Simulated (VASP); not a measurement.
# Mn (C2/m) in VASP: single point with PBE

Aim: the single point of Mn with PBE.

Everything below comes from runs of VASP 6.6.1. Logs are shortened: lines on timing, memory, paths and dates and some standing lists are left out, and cuts for length are marked.

**1. The cell of the first run**

It takes space group C2/m (No. 12, monoclinic). Conventional cell: a = 4.289 Å, b = 2.484 Å, c = 8.170 Å, α = 90.00°, β = 99.90°, γ = 90.00°. Mn (site symmetry m) has 12 Mn at 2.46 to 2.49 Å within 3.2 Å. Within 3.2 Å of Mn (site symmetry m) lie 12 Mn at 2.46 to 2.48 Å.

**2. Single point, PBE**

INCAR reads:

```
  PREC = Accurate
  ENCUT = 520
  EDIFF = 1E-6
  ISMEAR = 0
  SIGMA = 0.1
  LREAL = F
  LASPH = T
  NELM = 100
  ALGO = Fast
  ISIF = 2
  LWAVE = F
  LCHARG = F
  GGA = PE
  NBANDS = 34
```

KPOINTS reads:

```
Automatic mesh
0
Gamma
  6 6 4
```

POSCAR reads:

```
Mn
1.0
    2.1440205154     -1.2418279972     -0.0326611997
    2.1440205154      1.2418279972     -0.0326611997
   -1.2821037624      0.0000000000      8.0688353768
Mn
4
Direct
   -0.1273822472     -0.1273822472      0.1256219224
    1.1273822472      1.1273822472      0.8743780776
    0.7085259623      0.7085259623      0.6251358876
    0.2914740377      0.2914740377      0.3748641124
```

Potentials or basis: VASP PAW PBE potentials, release 64 (Mn_pv).

Launch:

```console
$ cat potpaw_PBE.64/Mn_pv/POTCAR > POTCAR
$ mpirun -np 1 vasp_std > vasp.out
```

OUTCAR:

```text
PREC = Accurate
   ENCUT = 520
   EDIFF = 1E-6
   ISMEAR = 0
   LREAL = F
   LASPH = T
   NELM = 100
   ISIF = 2
   GGA = PE

 ion  position               nearest neighbor table
   1  0.873  0.873  0.126-   4 2.46   4 2.46   4 2.47   2 2.47   2 2.47   2 2.49
   2  0.127  0.127  0.874-   3 2.46   3 2.46   3 2.47   1 2.47   1 2.47   1 2.49
   3  0.709  0.709  0.625-   2 2.46   2 2.46   4 2.47   4 2.47   2 2.47   4 2.47
   4  0.291  0.291  0.375-   1 2.46   1 2.46   3 2.47   3 2.47   1 2.47   3 2.47

  LATTYP: Found a base centered monoclinic cell.
 ALAT       =     4.2885385503
 B/A-ratio  =     0.5791380829
 C/A-ratio  =     1.9050920868
 COS(beta)  =    -0.1719520066

  Lattice vectors:

 A1 = (   2.1440205154,  -1.2418279972,  -0.0326611997)
 A2 = (   2.1440205154,   1.2418279972,  -0.0326611997)
 A3 = (  -1.2821037624,   0.0000000000,   8.0688353768)

Analysis of symmetry for initial positions (statically):
=====================================================================
 Subroutine PRICEL returns:
 Original cell was already a primitive cell.

 Routine SETGRP: Setting up the symmetry group for a
 base centered monoclinic supercell.

 Subroutine GETGRP returns: Found  4 space group operations
 (whereof  4 operations were pure point group operations)
 out of a pool of  4 trial point group operations.

The static configuration has the point symmetry C_2h.

Analysis of symmetry for dynamics (positions and initial velocities):
=====================================================================
 Subroutine PRICEL returns:
 Original cell was already a primitive cell.

 Routine SETGRP: Setting up the symmetry group for a
 base centered monoclinic supercell.

 Subroutine GETGRP returns: Found  4 space group operations
 (whereof  4 operations were pure point group operations)
 out of a pool of  4 trial point group operations.

The dynamic configuration has the point symmetry C_2h.

 Subroutine INISYM returns: Found  4 space group operations
 (whereof  4 operations are pure point group operations),
 and found     1 'primitive' translations

----------------------------------------------------------------------------------------

                                     Primitive cell

  volume of cell :      42.8626

  direct lattice vectors                    reciprocal lattice vectors
     2.144020515 -1.241827997 -0.032661200     0.233772584 -0.402632249  0.037145473
[... 84 lines left out ...]
   ISPIN  =      1    spin polarized calculation?
   LNONCOLLINEAR =      F non collinear calculations
   LSORBIT =      F    spin-orbit coupling
   LASPH  =      T    aspherical Exc in radial PAW
   ENCUT  =  520.0 eV  38.22 Ry    6.18 a.u.   4.61  4.61 15.19*2*pi/ulx,y,z
   NELM   =    100;   NELMIN=  2; NELMDL= -5     # of ELM steps
   EDIFF  = 0.1E-05   stopping-criterion for ELM
   LREAL  =      F    real-space projection
   EDIFFG = 0.1E-04   stopping-criterion for IOM
   NSW    =      0    number of steps for IOM
   IBRION =     -1    ionic relax: 0-MD 1-quasi-New 2-CG
   NFREE  =      0    steps in history (QN), initial steepest desc. (CG)
   ISIF   =      2    stress and relaxation
   ISYM   =      2    0-nonsym 1-usesym 2-fastsym
   POTIM  = 0.5000    time-step for ionic-motion
   TEBEG  =    0.0;   TEEND  =   0.0 temperature during run
   PSTRESS=    0.0 pullay stress
   NELECT =      52.0000    total number of electrons
   NUPDOWN=      -1.0000    fix difference up-down
   EMIN   =  10.00;   EMAX   =-10.00  energy-range for DOS
   EFERMI =   0.00;   METHOD = LEGACY
   ISMEAR =     0;   SIGMA  =   0.10  broadening in eV -4-tet -1-fermi 0-gaus
   EFERMI_NEDOS =   21; number of points for ismear=-14 and -15
   IALGO  =     68    algorithm
   IMIX   =      4    mixing-type and parameters
     AMIX     =   0.40;   BMIX     =  1.00
     AMIX_MAG =   1.60;   BMIX_MAG =  1.00
  volume/ion in A,a.u.               =      10.72        72.31
  Fermi-wavevector in a.u.,A,eV,Ry     =   1.746022  3.299503 41.478622  3.048593
  Thomas-Fermi vector in A             =   2.817596
   LORBIT       =      0    0 simple, 1 ext, 2 COOP (PROOUT), +10 PAW based schemes
   GGA     = PE    functional components
   LHFCALC =     F    Hartree Fock is set to
   AEXX    =    0.0000 exact exchange contribution
   IVDW    =     0    specifies the selected vdW correction
   LEPSILON=     F    determine dielectric tensor
   LRPA    =     F    only Hartree local field effects (RPA)
 non-spin polarized calculation
 RMM-DIIS sequential band-by-band and
 Gauss-broadening in eV      SIGMA  =   0.10
  energy-cutoff  :      520.00
  volume of cell :       42.86
 maximum number of plane-waves:      1171
   NGX =  9   NGY =  9   NGZ = 31

 number of electron      52.0000010 magnetization

 Free energy of the ion-electron system (eV)
  ---------------------------------------------------
  ext. energy  EPLUGINS =         0.00000000
  ---------------------------------------------------
  free energy    TOTEN  =       -35.75753881 eV

  energy without entropy =      -35.72940808  energy(sigma->0) =      -35.74347344

 E-fermi :  10.4668     XC(G=0): -14.0363

 val. band max:       10.4450901243   @ k =   0.3333   0.3333   0.2500
 cond. band min:      10.4775377364   @ k =   0.1667   0.1667   0.5000
 fundamental gap:      0.0324476121
 Fermi energy:        10.4667888004

 k-point     1 :       0.0000    0.0000    0.0000
  band No.  band energies     occupation
      1     -37.8849      2.00000
      2     -37.5087      2.00000
      3     -37.4902      2.00000
      4     -37.2232      2.00000
      5     -37.2208      2.00000
      6     -37.1708      2.00000
[... 877 lines left out ...]
     33      12.0200      0.00000
     34      12.2694      0.00000

 [... further k-points ...]
[... 5 lines left out ...]
  --------------------------------------------------------------------------------------
  -------------------------------------------------------------------------------------
  Total       -0.0139313      0.0208657      0.0154476      0.0000000      0.0000000      0.0100057
  in kB       -0.5207440      0.7799481      0.5774211      0.0000000      0.0000000      0.3740062
  external PRESSURE =       0.2788750 kB  Pullay stress =       0.0000000 kB

 VOLUME and BASIS-vectors are now :
 -----------------------------------------------------------------------------
  energy-cutoff  :      520.00
  volume of cell :       42.86
      direct lattice vectors                 reciprocal lattice vectors
     2.144020515 -1.241827997 -0.032661200     0.233772584 -0.402632249  0.037145473
     2.144020515  1.241827997 -0.032661200     0.233772584  0.402632249  0.037145473
    -1.282103762  0.000000000  8.068835377     0.001892539  0.000000000  0.124234339

 POSITION                                       TOTAL-FORCE (eV/Angst)
 -----------------------------------------------------------------------------------
      3.58076      0.00000      0.95662        -0.005399      0.000000     -0.008036
     -0.57482      0.00000      7.04689         0.005399      0.000000      0.008036
      2.23670      0.00000      4.99784        -0.004067      0.000000     -0.008010
      0.76924      0.00000      3.00568         0.004067      0.000000      0.008010
 -----------------------------------------------------------------------------------
    total drift:                               -0.000000      0.000000      0.000000

  FREE ENERGIE OF THE ION-ELECTRON SYSTEM (eV)
  ---------------------------------------------------
  free  energy   TOTEN  =       -35.7575388072 eV

  energy  without entropy=      -35.7294080818  energy(sigma->0) =      -35.74347344
```

stdout:

```text
POSCAR found type information on POSCAR Mn
 POSCAR found :  1 types and       4 ions
 scaLAPACK will be used
 LDA part: xc-table for (Slater+PW92), standard interpolation
 POSCAR, INCAR and KPOINTS ok, starting setup
 FFT: planning ... GRIDC
 FFT: planning ... GRID_SOFT
 FFT: planning ... GRID
 WAVECAR not read
 entering main loop
```

It took 1.9 min on 1 thread of Intel Xeon 8259CL, shared host; peak memory 0.18 GiB.

Results:

```yaml
Free_energy: -35.7575 eV
Pressure: 0.0 GPa
Largest_force: 0.010 eV/Å
Band_gap_on_the_k_mesh: zero (bands 26 and 27 overlap by 2.02 eV)
```

Forces on the atoms (eV/Å):
```
Mn  -0.005  0.000 -0.008
Mn   0.005  0.000  0.008
Mn  -0.004  0.000 -0.008
Mn   0.004  0.000  0.008
```

Levels at points of the mesh, in eV from the Fermi level:
| k point | band 22 | band 23 | band 24 | band 25 | band 26 | band 27 | band 28 | band 29 | band 30 | band 31 |
| --- | --- | --- | --- | --- | --- | --- | --- | --- | --- | --- |
| (0.00, 0.00, 0.00) | -1.05 | -1.01 | -0.92 | -0.89 | -0.77 | -0.75 | 0.31 | 0.38 | 0.64 | 0.91 |
| (0.50, 0.00, 0.00) | -0.87 | -0.81 | -0.79 | 1.05 | 1.27 | 1.33 | 1.56 | 1.78 | 1.83 | 1.98 |
| (0.50, 0.50, 0.00) | -0.84 | -0.14 | 0.10 | 0.14 | 0.15 | 0.70 | 1.77 | 1.78 | 1.93 | 1.98 |
| (0.00, 0.00, 0.50) | -1.07 | -0.90 | -0.85 | -0.74 | -0.73 | -0.61 | -0.59 | 0.25 | 0.31 | 0.59 |
| (0.50, 0.00, 0.50) | -0.84 | -0.15 | 0.09 | 0.13 | 0.17 | 0.63 | 1.76 | 1.76 | 1.92 | 1.97 |
| (0.50, 0.50, 0.50) | -0.91 | -0.83 | -0.76 | 1.04 | 1.26 | 1.33 | 1.53 | 1.79 | 1.84 | 1.99 |

Caveat: the k points lie up to 0.49 Å⁻¹ apart, too coarse for converged energies and pressures of a metal; the run has no spin polarisation. Spin polarisation is off, so any magnetic state and its effect on volume and gap are missing.
